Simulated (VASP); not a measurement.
# MnSb (P6_3/mmc) in VASP: a series of runs

Runs on MnSb. Level: PBEsol. Tasks: single point.

Everything below comes from runs of VASP 6.6.1. Logs are shortened: lines on timing, memory, paths and dates and some standing lists are left out, and cuts for length are marked.

### 1 The cell of the first run

Symmetry: P6_3/mmc, No. 194, hexagonal system. Conventional cell: a = 4.080 Å, b = 4.080 Å, c = 5.682 Å, α = 90.00°, β = 90.00°, γ = 120.00°. Within 3.6 Å of Mn (site symmetry -3m) lie 6 Sb at 2.75 Å and 2 Mn at 2.84 Å. Sb (site symmetry -6m2) has 6 Mn at 2.75 Å and 6 Sb at 3.69 Å within 3.7 Å.

### 2 Single point, PBEsol, collinear spin, ferromagnetic start (20.47 Å³/atom)

File INCAR:

```
SYSTEM = MnSb
PREC = Accurate
ENCUT = 520
EDIFF = 1E-6
ISMEAR = -1
SIGMA = 0.1
LREAL = .FALSE.
LASPH = .TRUE.
NELM = 150
ALGO = Normal
ISIF = 2
LWAVE = .FALSE.
LCHARG = .FALSE.
ISPIN = 2
MAGMOM = 4 4 0 0
LORBIT = 11
LMAXMIX = 4
GGA = PS
NBANDS = 30
```

File KPOINTS:

```
Automatic mesh
0
G
  9 9 6
  0 0 0
```

File POSCAR:

```
MnSb
1.0
    4.0796474258      0.0000000000      0.0000000000
   -2.0398237129      3.5330783093      0.0000000000
    0.0000000000      0.0000000000      5.6820149690
Mn Sb
2 2
Direct
    0.0000000000      0.0000000000      0.0000000000
    0.0000000000      0.0000000000      0.5000000000
    0.3333333333      0.6666666667      0.2500000000
    0.6666666667      0.3333333333      0.7500000000
```

Potentials or basis: VASP PAW PBE potentials, release 64 (Mn_pv, Sb).

On the command line:

```console
> cat potpaw_PBE.64/Mn_pv/POTCAR potpaw_PBE.64/Sb/POTCAR > POTCAR
> mpirun -np 1 vasp_std > vasp.out
```

OUTCAR:

```text
SYSTEM = MnSb
   PREC = Accurate
   ENCUT = 520
   EDIFF = 1E-6
   ISMEAR = -1
   LREAL = .FALSE.
   LASPH = .TRUE.
   NELM = 150
   ISIF = 2
   ISPIN = 2
   LORBIT = 11
   GGA = PS

 ion  position               nearest neighbor table
   1  0.000  0.000  0.000-   3 2.75   4 2.75   4 2.75   3 2.75   4 2.75   3 2.75   2 2.84   2 2.84

   2  0.000  0.000  0.500-   3 2.75   4 2.75   4 2.75   3 2.75   4 2.75   3 2.75   1 2.84   1 2.84

   3  0.333  0.667  0.250-   1 2.75   2 2.75   1 2.75   2 2.75   1 2.75   2 2.75   4 3.69   4 3.69
                             4 3.69   4 3.69   4 3.69   4 3.69
   4  0.667  0.333  0.750-   1 2.75   2 2.75   1 2.75   2 2.75   1 2.75   2 2.75   3 3.69   3 3.69
                             3 3.69   3 3.69   3 3.69   3 3.69

  LATTYP: Found a hexagonal cell.
 ALAT       =     4.0796474258
 C/A-ratio  =     1.3927710844

  Lattice vectors:

 A1 = (   4.0796474258,   0.0000000000,   0.0000000000)
 A2 = (  -2.0398237129,   3.5330783093,   0.0000000000)
 A3 = (   0.0000000000,   0.0000000000,   5.6820149690)

Analysis of symmetry for initial positions (statically):
=====================================================================
 Subroutine PRICEL returns:
 Original cell was already a primitive cell.

 Routine SETGRP: Setting up the symmetry group for a
 hexagonal supercell.

 Subroutine GETGRP returns: Found 24 space group operations
 (whereof 12 operations were pure point group operations)
 out of a pool of 24 trial point group operations.

The static configuration has the point symmetry D_3d.
 The point group associated with its full space group is D_6h.

Analysis of symmetry for dynamics (positions and initial velocities):
=====================================================================
 Subroutine PRICEL returns:
 Original cell was already a primitive cell.

 Routine SETGRP: Setting up the symmetry group for a
 hexagonal supercell.

 Subroutine GETGRP returns: Found 24 space group operations
 (whereof 12 operations were pure point group operations)
 out of a pool of 24 trial point group operations.

The dynamic configuration has the point symmetry D_3d.
 The point group associated with its full space group is D_6h.

Analysis of structural, dynamic, and magnetic symmetry:
=====================================================================
 Subroutine PRICEL returns:
 Original cell was already a primitive cell.

 Routine SETGRP: Setting up the symmetry group for a
 hexagonal supercell.

 Subroutine GETGRP returns: Found 24 space group operations
 (whereof 12 operations were pure point group operations)
[... 134 lines left out ...]
   AEXX    =    0.0000 exact exchange contribution
   IVDW    =     0    specifies the selected vdW correction
   LEPSILON=     F    determine dielectric tensor
   LRPA    =     F    only Hartree local field effects (RPA)
 spin polarized calculation
  energy-cutoff  :      520.00
  volume of cell :       81.90
 maximum number of plane-waves:      2236
   NGX = 15   NGY = 15   NGZ = 21

 number of electron      36.0000046 magnetization       6.3450892

 Free energy of the ion-electron system (eV)
  ---------------------------------------------------
  ext. energy  EPLUGINS =         0.00000000
  ---------------------------------------------------
  free energy    TOTEN  =       -28.42554401 eV

  energy without entropy =      -28.34510474  energy(sigma->0) =      -28.38532437

 E-fermi :   8.1034     XC(G=0): -10.9849

 val. band max:        8.0984067257   @ k =   0.3333   0.1111   0.0000
 cond. band min:       8.1064854525   @ k =   0.1111   0.0000   0.3333
 fundamental gap:      0.0080787268
 Fermi energy:         8.1033521566

 spin component 1

 k-point     1 :       0.0000    0.0000    0.0000
  band No.  band energies     occupation
      1     -41.5548      1.00000
      2     -41.5548      1.00000
      3     -41.5454      1.00000
      4     -41.5454      1.00000
      5     -41.3234      1.00000
      6     -41.2249      1.00000
[... 781 lines left out ...]
     29      16.9348      0.00000
     30      16.9778      0.00000

 [... further k-points ...]

 spin component 2

 k-point     1 :       0.0000    0.0000    0.0000
  band No.  band energies     occupation
      1     -38.1602      1.00000
      2     -38.1602      1.00000
      3     -38.1488      1.00000
      4     -38.1488      1.00000
      5     -38.0995      1.00000
      6     -37.9845      1.00000
[... 781 lines left out ...]
     29      17.1249      0.00000
     30      17.4855      0.00000

 [... further k-points ...]

------------------------ aborting loop because EDIFF is reached ----------------------------------------

  FORCE on cell =-STRESS in cart. coord.  units (eV):
  Direction    XX          YY          ZZ          XY          YZ          ZX
  --------------------------------------------------------------------------------------
  -------------------------------------------------------------------------------------
  Total       -2.2847075     -2.2847075     -2.9484575     -0.0000000      0.0000000     -0.0000000
  in kB      -44.6954087    -44.6954087    -57.6802575     -0.0000000      0.0000000     -0.0000000
  external PRESSURE =     -49.0236917 kB  Pullay stress =       0.0000000 kB

 VOLUME and BASIS-vectors are now :
 -----------------------------------------------------------------------------
  energy-cutoff  :      520.00
  volume of cell :       81.90
      direct lattice vectors                 reciprocal lattice vectors
     4.079647426  0.000000000  0.000000000     0.245119221  0.141519648  0.000000000
    -2.039823713  3.533078309  0.000000000     0.000000000  0.283039297  0.000000000
     0.000000000  0.000000000  5.682014969     0.000000000  0.000000000  0.175993905

 POSITION                                       TOTAL-FORCE (eV/Angst)
 -----------------------------------------------------------------------------------
      0.00000      0.00000      0.00000        -0.000000     -0.000000     -0.000000
      0.00000      0.00000      2.84101        -0.000000     -0.000000     -0.000000
     -0.00000      2.35539      1.42050         0.000000      0.000000      0.000000
      2.03982      1.17769      4.26151        -0.000000     -0.000000     -0.000000
 -----------------------------------------------------------------------------------
    total drift:                                0.000000      0.000000      0.000000

  FREE ENERGIE OF THE ION-ELECTRON SYSTEM (eV)
  ---------------------------------------------------
  free  energy   TOTEN  =       -28.4255440059 eV

  energy  without entropy=      -28.3451047426  energy(sigma->0) =      -28.38532437

 total charge

# of ion       s       p       d       tot
------------------------------------------
    1        0.283   6.228   5.070  11.581
    2        0.283   6.228   5.070  11.581
    3        1.136   1.280   0.048   2.463
    4        1.136   1.280   0.048   2.463
--------------------------------------------------
tot          2.838  15.015  10.234  28.088

 magnetization (x)

# of ion       s       p       d       tot
------------------------------------------
    1        0.032   0.026   3.152   3.210
    2        0.032   0.026   3.152   3.210
    3        0.005  -0.131   0.006  -0.120
    4        0.005  -0.131   0.006  -0.120
--------------------------------------------------
tot          0.075  -0.211   6.316   6.180
```

It took 3.9 min on 1 thread of Intel Xeon 8481C, shared host; peak memory 0.33 GiB.

Results:

* Free energy: -28.4255 eV
* Pressure: -4.9 GPa
* Net moment: 6.35 μB per cell
* Site moments: Mn +3.21; Sb -0.12 μB
* Valence electrons inside the program's atomic spheres: Mn 11.58; Sb 2.46

Levels at points of the mesh, in eV from the Fermi level:
Spin up:
| k point | band 17 | band 18 | band 19 | band 20 | band 21 | band 22 | band 23 | band 24 | band 25 | band 26 |
| --- | --- | --- | --- | --- | --- | --- | --- | --- | --- | --- |
| (0.00, 0.00, 0.00) | -1.73 | -1.73 | -0.29 | 0.55 | 0.55 | 2.49 | 2.49 | 2.78 | 3.07 | 4.87 |
| (0.00, 0.00, 0.50) | -2.46 | -2.46 | -0.45 | -0.45 | 1.91 | 1.91 | 1.91 | 1.91 | 4.79 | 4.79 |
Spin down:
| k point | band 11 | band 12 | band 13 | band 14 | band 15 | band 16 | band 17 | band 18 | band 19 | band 20 |
| --- | --- | --- | --- | --- | --- | --- | --- | --- | --- | --- |
| (0.00, 0.00, 0.00) | -2.59 | -1.04 | -0.18 | -0.18 | 0.19 | 0.19 | 0.67 | 0.67 | 1.35 | 1.35 |
| (0.00, 0.00, 0.50) | -1.73 | -1.73 | -1.73 | -1.73 | 0.38 | 0.38 | 0.38 | 0.38 | 0.86 | 0.86 |

Caveat: the cell stands under tension; the PAW data sets were made with another functional, which shifts forces and pressure a little; spin-orbit coupling is left out, which moves the levels of the heavy elements; the run started ferromagnetic, and an antiferromagnetic order may lie lower in energy.

### 3 Single point, PBEsol, collinear spin, ferromagnetic start

This run uses another cell than the first one, of 21.55 Å³/atom.

File INCAR:

```
SYSTEM = MnSb
ALGO = Normal
EDIFF = 1E-6
ENCUT = 520
GGA = PS
ISIF = 2
ISMEAR = -1
ISPIN = 2
LASPH = .TRUE.
LCHARG = .TRUE.
LELF = .TRUE.
LMAXMIX = 4
LORBIT = 11
LREAL = .FALSE.
LVHAR = .TRUE.
LWAVE = .FALSE.
MAGMOM = 4 4 0 0
NBANDS = 30
NELM = 150
PREC = Accurate
SIGMA = 0.1
```

File KPOINTS:

```
k-points
0
G
  9 9 6
  0 0 0
```

File POSCAR:

```
MnSb
1.0
    4.1500000000      0.0000000000      0.0000000000
   -2.0750000000      3.5940054257      0.0000000000
    0.0000000000      0.0000000000      5.7800000000
Mn Sb
2 2
Direct
    0.0000000000      0.0000000000      0.0000000000
    0.0000000000      0.0000000000      0.5000000000
    0.3333333333      0.6666666667      0.2500000000
    0.6666666667      0.3333333333      0.7500000000
```

Potentials or basis: VASP PAW PBE potentials, release 64 (Mn_pv, Sb).

On the command line:

```console
> cat potpaw_PBE.64/Mn_pv/POTCAR potpaw_PBE.64/Sb/POTCAR > POTCAR
> mpirun -np 1 vasp_std > vasp.out
```

Wall time 3.6 min (1 thread of Intel Xeon 8481C, shared host); peak memory 0.37 GiB.

The run converged. Its results:

- Free energy: -28.2630 eV
- Pressure: -7.1 GPa
- Net moment: 6.65 μB per cell
- Site moments: Mn +3.37; Sb -0.13 μB
- Valence electrons inside the program's atomic spheres: Mn 11.52; Sb 2.44

Stress tensor (GPa, compression positive):
```
-6.76  0.00  0.00
 0.00 -6.76  0.00
 0.00  0.00 -7.90
```

Levels at points of the mesh, in eV from the Fermi level:
Spin up:
| k point | band 17 | band 18 | band 19 | band 20 | band 21 | band 22 | band 23 | band 24 | band 25 | band 26 |
| --- | --- | --- | --- | --- | --- | --- | --- | --- | --- | --- |
| (0.00, 0.00, 0.00) | -1.84 | -1.84 | -0.50 | 0.47 | 0.47 | 2.25 | 2.25 | 2.60 | 2.95 | 4.27 |
| (0.00, 0.00, 0.50) | -2.50 | -2.50 | -0.62 | -0.62 | 1.71 | 1.71 | 1.71 | 1.71 | 4.53 | 4.53 |
Spin down:
```csv
k point,band 13,band 14,band 15,band 16,band 17,band 18
"(0.00, 0.00, 0.00)",-0.04,-0.04,0.30,0.30,0.57,0.57
"(0.00, 0.00, 0.50)",-1.60,-1.60,0.49,0.49,0.49,0.49
```

Caveat: the cell stands under tension; the PAW data sets were made with another functional, which shifts forces and pressure a little; spin-orbit coupling is left out, which moves the levels of the heavy elements; the run started ferromagnetic, and an antiferromagnetic order may lie lower in energy.
